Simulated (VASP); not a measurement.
Write the native input for VASP 6.6.1 that does the following.

```
Task                   : single point
Functional             : PBE
Potentials or basis    : VASP PAW PBE potentials, release 64 (O, Sr_sv, Te)
Cutoff                 : 600 eV
k mesh                 : 4 × 4 × 4
Occupations            : gaussian, width 0.01 eV
Spin                   : no spin polarisation
Dipole correction      : no
Further INCAR settings : ALGO = Normal; EDIFF = 1e-06; NBANDS = 24
```

The structure of Sr2TeO lies in POSCAR:

```
Sr2TeO
1.0
    4.3563053256      0.0000000000      0.0000000000
    0.0000000000      4.3563053256      0.0000000000
    0.0000000000      0.0000000000      6.1723915144
O Sr Te
1 2 1
Direct
    0.0000000000      0.0000000000      0.0000000000
    0.0000000000      0.0000000000      0.5000000000
    0.5000000000      0.5000000000      0.0000000000
    0.5000000000      0.5000000000      0.5000000000
```

These files were run (other wordings do the same):

INCAR

```
PREC = Accurate ; ENCUT = 600
EDIFF = 1E-6 ; ISMEAR = 0
SIGMA = 0.01 ; LREAL = F
LASPH = T ; NELM = 120
ALGO = Normal ; ISIF = 2
LWAVE = F ; LCHARG = F
GGA = PE ; NBANDS = 24
GGA_COMPAT = F
```

KPOINTS

```
regular mesh
0
Gamma
  4 4 4
```

Potentials or basis: VASP PAW PBE potentials, release 64 (O, Sr_sv, Te).

Command:

```console
$ cat potpaw_PBE.64/O/POTCAR potpaw_PBE.64/Sr_sv/POTCAR potpaw_PBE.64/Te/POTCAR > POTCAR
$ mpirun -np 1 vasp_std > vasp.out
```

It gave:

```
Pressure               : 0.7 GPa
Band gap on the k mesh : 1.45 eV
```

Caveat: spin-orbit coupling is left out, which moves the levels of the heavy elements.

Run time: 50 s on 1 thread of Intel(R) Xeon(R) Platinum 8488C (Sapphire Rapids), on a shared host, peak memory 0.27 GiB.
